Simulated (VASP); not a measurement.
# Ge in VASP: single point with PBE

Aim: the single point of Ge with PBE.

Program: VASP 6.6.1. These are calculated values, not measurements. Logs are shortened: lines on timing, memory, paths and dates and some standing lists are left out, and cuts for length are marked.

### 1 The cell of the first run

The cell holds a sheet with vacuum, 2 atoms: a = 4.044 Å, b = 4.044 Å, c = 25.160 Å, α = 90.00°, β = 90.00°, γ = 120.00°.

### 2 Single point, PBE

INCAR reads:

```
SYSTEM = Ge
PREC     = Accurate       ! precision mode
ENCUT    = 410            ! plane-wave cutoff, eV
EDIFF    = 1E-6           ! SCF threshold, eV
ISMEAR   = 0              ! smearing method
SIGMA    = 0.03           ! smearing width, eV
LREAL    = .False.        ! projectors in reciprocal space
LASPH    = .True.         ! aspherical terms in the spheres
NELM     = 120            ! most SCF steps
ALGO     = Normal         ! electronic algorithm
ISIF     = 2              ! what is computed and relaxed
LWAVE    = .False.        ! write WAVECAR
LCHARG   = .True.         ! write CHGCAR
LDIPOL   = .True.       
IDIPOL   = 3            
DIPOL    = 0.5 0.5 0.292
GGA      = PE             ! functional
LELF     = .True.         ! ELF
LVHAR    = .True.       
LVACPOTAV= .True.       
NBANDS   = 21             ! bands
GGA_COMPAT= .False.      
NELMDL   = -8
```

KPOINTS reads:

```
regular mesh
0
Gamma
  12 12 1
  0 0 0
```

POSCAR reads:

```
Ge
1.0
    4.0436245788      0.0000000000      0.0000000000
   -2.0218122894      3.5018816086      0.0000000000
    0.0000000000      0.0000000000     25.1599999975
Ge
2
Direct
    0.3333333333      0.6666666667      0.2782496616
    0.6666666667      0.3333333333      0.3052161572
```

Potentials or basis: VASP PAW PBE potentials, release 64 (Ge_d).

On the command line:

```console
cat potpaw_PBE.64/Ge_d/POTCAR > POTCAR
mpirun -np 1 vasp_std > vasp.out
```

OUTCAR:

```text
SYSTEM = Ge
   PREC = Accurate
   ENCUT = 410
   EDIFF = 1E-6
   ISMEAR = 0
   LREAL = .False.
   LASPH = .True.
   NELM = 120
   ISIF = 2
   GGA = PE
   NELMDL = -8

 ion  position               nearest neighbor table
   1  0.333  0.667  0.278-   2 2.43   2 2.43   2 2.43
   2  0.667  0.333  0.305-   1 2.43   1 2.43   1 2.43

  LATTYP: Found a hexagonal cell.
 ALAT       =     4.0436245788
 C/A-ratio  =     6.2221404354

  Lattice vectors:

 A1 = (   4.0436245788,   0.0000000000,   0.0000000000)
 A2 = (  -2.0218122894,   3.5018816086,   0.0000000000)
 A3 = (   0.0000000000,   0.0000000000,  25.1599999975)

Analysis of symmetry for initial positions (statically):
=====================================================================
 Subroutine PRICEL returns:
 Original cell was already a primitive cell.

 Routine SETGRP: Setting up the symmetry group for a
 hexagonal supercell.

 Subroutine GETGRP returns: Found 12 space group operations
 (whereof  6 operations were pure point group operations)
 out of a pool of 24 trial point group operations.

The static configuration has the point symmetry C_3v.
 The point group associated with its full space group is D_3d.

Analysis of symmetry for dynamics (positions and initial velocities):
=====================================================================
 Subroutine PRICEL returns:
 Original cell was already a primitive cell.

 Routine SETGRP: Setting up the symmetry group for a
 hexagonal supercell.

 Subroutine GETGRP returns: Found 12 space group operations
 (whereof  6 operations were pure point group operations)
 out of a pool of 24 trial point group operations.

The dynamic configuration has the point symmetry C_3v.
 The point group associated with its full space group is D_3d.

 Subroutine INISYM returns: Found 12 space group operations
 (whereof  6 operations are pure point group operations),
 and found     1 'primitive' translations

----------------------------------------------------------------------------------------

                                     Primitive cell

  volume of cell :     356.2730

  direct lattice vectors                    reciprocal lattice vectors
     4.043624579  0.000000000  0.000000000     0.247302879  0.142780384  0.000000000
    -2.021812289  3.501881609  0.000000000     0.000000000  0.285560768  0.000000000
     0.000000000  0.000000000 25.159999998     0.000000000  0.000000000  0.039745628

  length of vectors
     4.043624579  4.043624579 25.159999998     0.285560768  0.285560768  0.039745628

  position of ions in fractional coordinates (direct lattice)
     0.333333333  0.666666667  0.278249662
     0.666666667  0.333333333  0.305216157

  ion indices of the primitive-cell ions
   primitive index   ion index
                 1           1
                 2           2

----------------------------------------------------------------------------------------

 KPOINTS: regular mesh

Automatic generation of k-mesh.
 Grid dimensions read from file:
 generate k-points for:   12   12    1

 Generating k-lattice:

  Cartesian coordinates                     Fractional coordinates (reciprocal lattice)
     0.020608573  0.011898365  0.000000000     0.083333333 -0.000000000  0.000000000
     0.000000000  0.023796731  0.000000000     0.000000000  0.083333333  0.000000000
     0.000000000  0.000000000  0.039745628     0.000000000  0.000000000  1.000000000

  Length of vectors
     0.023796731  0.023796731  0.039745628

  Shift w.r.t. Gamma in fractional coordinates (k-lattice)
     0.000000000  0.000000000  0.000000000

 Subroutine IBZKPT returns following result:
 ===========================================

 Found     19 irreducible k-points:

 Following reciprocal coordinates:
            Coordinates               Weight
  0.000000  0.000000  0.000000      1.000000
  0.083333  0.000000  0.000000      6.000000
  0.166667  0.000000  0.000000      6.000000
  0.250000 -0.000000  0.000000      6.000000
  0.333333 -0.000000  0.000000      6.000000
  0.416667  0.000000  0.000000      6.000000
[... 11 lines left out ...]
  0.333333  0.250000  0.000000     12.000000
  0.333333  0.333333  0.000000      2.000000
   k-points           NKPTS =     19   k-points in BZ     NKDIM =     19   number of bands    NBANDS=     21
   number of dos      NEDOS =    301   number of ions     NIONS =      2
   total plane-waves  NPLWV = 131712
   dimension x,y,z NGX =    28 NGY =   28 NGZ =  168
   dimension x,y,z NGXF=    56 NGYF=   56 NGZF=  336
   ions per type =               2
   NGX,Y,Z   is equivalent  to a cutoff of  11.51, 11.51, 11.10 a.u.
   NGXF,Y,Z  is equivalent  to a cutoff of  23.02, 23.02, 22.20 a.u.
 SYSTEM =  Ge
   PREC   = accura    normal or accurate (medium, high low for compatibility)
   ISTART =      0    job   : 0-new  1-cont  2-samecut
   ICHARG =      2    charge: 1-file 2-atom 10-const
   ISPIN  =      1    spin polarized calculation?
   LNONCOLLINEAR =      F non collinear calculations
   LSORBIT =      F    spin-orbit coupling
   LASPH  =      T    aspherical Exc in radial PAW
   ENCUT  =  410.0 eV  30.13 Ry    5.49 a.u.   6.68  6.68 41.54*2*pi/ulx,y,z
   NELM   =    120;   NELMIN=  2; NELMDL= -8     # of ELM steps
   EDIFF  = 0.1E-05   stopping-criterion for ELM
   LREAL  =      F    real-space projection
   EDIFFG = 0.1E-04   stopping-criterion for IOM
   NSW    =      0    number of steps for IOM
   IBRION =     -1    ionic relax: 0-MD 1-quasi-New 2-CG
   NFREE  =      0    steps in history (QN), initial steepest desc. (CG)
   ISIF   =      2    stress and relaxation
   ISYM   =      2    0-nonsym 1-usesym 2-fastsym
   POTIM  = 0.5000    time-step for ionic-motion
   TEBEG  =    0.0;   TEEND  =   0.0 temperature during run
   PSTRESS=    0.0 pullay stress
   NELECT =      28.0000    total number of electrons
   NUPDOWN=      -1.0000    fix difference up-down
   EMIN   =  10.00;   EMAX   =-10.00  energy-range for DOS
   EFERMI =   0.00;   METHOD = LEGACY
   ISMEAR =     0;   SIGMA  =   0.03  broadening in eV -4-tet -1-fermi 0-gaus
   EFERMI_NEDOS =   21; number of points for ismear=-14 and -15
   IALGO  =     38    algorithm
   IMIX   =      4    mixing-type and parameters
     AMIX     =   0.40;   BMIX     =  1.00
     AMIX_MAG =   1.60;   BMIX_MAG =  1.00
  volume/ion in A,a.u.               =     178.14      1202.12
  Fermi-wavevector in a.u.,A,eV,Ry     =   0.701240  1.325151  6.690491  0.491737
  Thomas-Fermi vector in A             =   1.785612
   LORBIT       =      0    0 simple, 1 ext, 2 COOP (PROOUT), +10 PAW based schemes
   GGA     = PE    functional components
   LHFCALC =     F    Hartree Fock is set to
   AEXX    =    0.0000 exact exchange contribution
   IVDW    =     0    specifies the selected vdW correction
   LEPSILON=     F    determine dielectric tensor
   LRPA    =     F    only Hartree local field effects (RPA)
 non-spin polarized calculation
 Gauss-broadening in eV      SIGMA  =   0.03
  energy-cutoff  :      410.00
  volume of cell :      356.27
 maximum number of plane-waves:      6755
 NGX is ok and might be reduce to    28

 dipolmoment           0.000000      0.000000     -0.000002 electrons x Angstroem

 number of electron      27.9999978 magnetization

 dipolmoment           0.000000      0.000000      0.000000 electrons x Angstroem

 Free energy of the ion-electron system (eV)
  ---------------------------------------------------
  ext. energy  EPLUGINS =         0.00000000
  ---------------------------------------------------
  free energy    TOTEN  =        -8.07675190 eV

  energy without entropy =       -8.07628175  energy(sigma->0) =       -8.07651683

 E-fermi :  -3.3016     XC(G=0):  -1.8240

 val. band max:       -3.3015911550   @ k =   0.3333   0.3333   0.0000
 cond. band min:      -3.3015910763   @ k =   0.3333   0.3333   0.0000
 fundamental gap:      0.0000000787
 Fermi energy:        -3.3015911157

 k-point     1 :       0.0000    0.0000    0.0000
  band No.  band energies     occupation
      1     -27.8184      2.00000
      2     -27.8184      2.00000
      3     -27.7714      2.00000
      4     -27.7711      2.00000
      5     -27.7711      2.00000
      6     -27.7018      2.00000
[... 13 lines left out ...]
     20       1.1593      0.00000
     21       1.6262      0.00000

 k-point     2 :       0.0833    0.0000    0.0000
  band No.  band energies     occupation
      1     -27.8224      2.00000
      2     -27.8212      2.00000
      3     -27.7810      2.00000
      4     -27.7672      2.00000
      5     -27.7589      2.00000
      6     -27.6975      2.00000
[... 13 lines left out ...]
     20       1.2380      0.00000
     21       1.6778      0.00000

 k-point     3 :       0.1667    0.0000    0.0000
  band No.  band energies     occupation
      1     -27.8302      2.00000
      2     -27.8271      2.00000
      3     -27.7900      2.00000
      4     -27.7584      2.00000
      5     -27.7461      2.00000
      6     -27.6855      2.00000
[... 13 lines left out ...]
     20       1.5758      0.00000
     21       1.8205      0.00000
[... 337 lines left out ...]
 k-point    18 :       0.3333    0.2500    0.0000
  band No.  band energies     occupation
      1     -27.8593      2.00000
      2     -27.8285      2.00000
      3     -27.8237      2.00000
      4     -27.7338      2.00000
      5     -27.6853      2.00000
      6     -27.6662      2.00000
[... 13 lines left out ...]
     20       3.7811      0.00000
     21       4.1191      0.00000

 k-point    19 :       0.3333    0.3333    0.0000
  band No.  band energies     occupation
      1     -27.8621      2.00000
      2     -27.8263      2.00000
      3     -27.8263      2.00000
      4     -27.7316      2.00000
      5     -27.6687      2.00000
      6     -27.6687      2.00000
[... 13 lines left out ...]
     20       3.5463      0.00000
     21       3.7270      0.00000

------------------------ aborting loop because EDIFF is reached ----------------------------------------

  FORCE on cell =-STRESS in cart. coord.  units (eV):
  Direction    XX          YY          ZZ          XY          YZ          ZX
  --------------------------------------------------------------------------------------
  -------------------------------------------------------------------------------------
  Total       -0.1250029     -0.1250029     -0.1094803      0.0000000      0.0000000      0.0000000
  in kB       -0.5621443     -0.5621443     -0.4923384      0.0000000      0.0000000      0.0000000
  external PRESSURE =      -0.5388757 kB  Pullay stress =       0.0000000 kB

 VOLUME and BASIS-vectors are now :
 -----------------------------------------------------------------------------
  energy-cutoff  :      410.00
  volume of cell :      356.27
      direct lattice vectors                 reciprocal lattice vectors
     4.043624579  0.000000000  0.000000000     0.247302879  0.142780384  0.000000000
    -2.021812289  3.501881609  0.000000000     0.000000000  0.285560768  0.000000000
     0.000000000  0.000000000 25.159999998     0.000000000  0.000000000  0.039745628

 POSITION                                       TOTAL-FORCE (eV/Angst)
 -----------------------------------------------------------------------------------
     -0.00000      2.33459      7.00076        -0.000000      0.000000     -0.001204
      2.02181      1.16729      7.67924         0.000000     -0.000000      0.001204
 -----------------------------------------------------------------------------------
    total drift:                               -0.000000      0.000000     -0.000080

  FREE ENERGIE OF THE ION-ELECTRON SYSTEM (eV)
  ---------------------------------------------------
  free  energy   TOTEN  =        -8.0767519041 eV

  energy  without entropy=       -8.0762817461  energy(sigma->0) =       -8.07651683

 vacuum level on the upper side and lower side of the slab         1.166         1.166
```

Wall time 3.2 min (1 thread of AMD EPYC (Zen 3), shared host); peak memory 0.34 GiB.

What came out:

| Quantity | Value |
| --- | --- |
| Free energy | -8.0768 eV |
| Band gap on the k mesh | zero (filled and empty bands touch) |
